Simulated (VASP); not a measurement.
# YZrF2: single point with PBE

Crystal: YZrF2.

```xyz
4
Lattice="4.5160 0.0000 0.0000 0.0000 4.5160 0.0000 0.0000 0.0000 3.3404" Properties=species:S:1:pos:R:3 pbc="T T T"
Y     2.2580    2.2580    1.6702
Zr    0.0000    0.0000    0.0000
F     2.2580    0.0000    0.0000
F     0.0000    2.2580    0.0000
```

```
Program                : VASP 6.6.1
Task                   : single point
Functional             : PBE
Potentials or basis    : VASP PAW PBE potentials, release 64 (Y_sv, Zr_sv, F)
Cutoff                 : 520 eV
k mesh                 : 10 × 10 × 14
Occupations            : gaussian, width 0.1 eV
Spin                   : no spin polarisation
Dipole correction      : no
Further INCAR settings : ALGO = Normal; EDIFF = 1e-06; NBANDS = 26
```

- Pressure: -0.1 GPa
- Band gap on the k mesh: zero (an odd number of electrons rules out a gap without spin polarisation)

Stress tensor (GPa, compression positive):
```
-0.03  0.00  0.00
 0.00 -0.03  0.00
 0.00  0.00 -0.18
```

Levels at points of the mesh, in eV from the Fermi level:
```csv
k point,band 15,band 16,band 17,band 18,band 19,band 20,band 21,band 22
"(0.00, 0.00, 0.00)",-7.71,-7.59,-3.53,-1.85,-1.42,0.55,1.03,1.19
"(0.50, 0.00, 0.00)",-7.78,-7.75,-2.39,-1.08,-0.27,0.41,0.55,1.58
"(0.50, 0.50, 0.00)",-7.89,-7.89,-2.55,-0.49,0.70,1.95,1.95,1.97
"(0.00, 0.00, 0.50)",-8.04,-8.04,-0.91,-0.91,0.08,0.36,1.63,1.67
"(0.50, 0.00, 0.50)",-8.27,-8.20,-1.72,-0.66,0.10,0.22,1.73,2.48
"(0.50, 0.50, 0.50)",-8.50,-7.80,-0.59,-0.03,-0.03,0.21,0.21,1.46
```

Run time: 9 min on 1 thread of Intel Xeon 8259CL, with other jobs on the host, peak memory 0.44 GiB.

Caveat: an odd number of electrons without spin polarisation forces a metal; a magnetic or distorted state may lie lower.
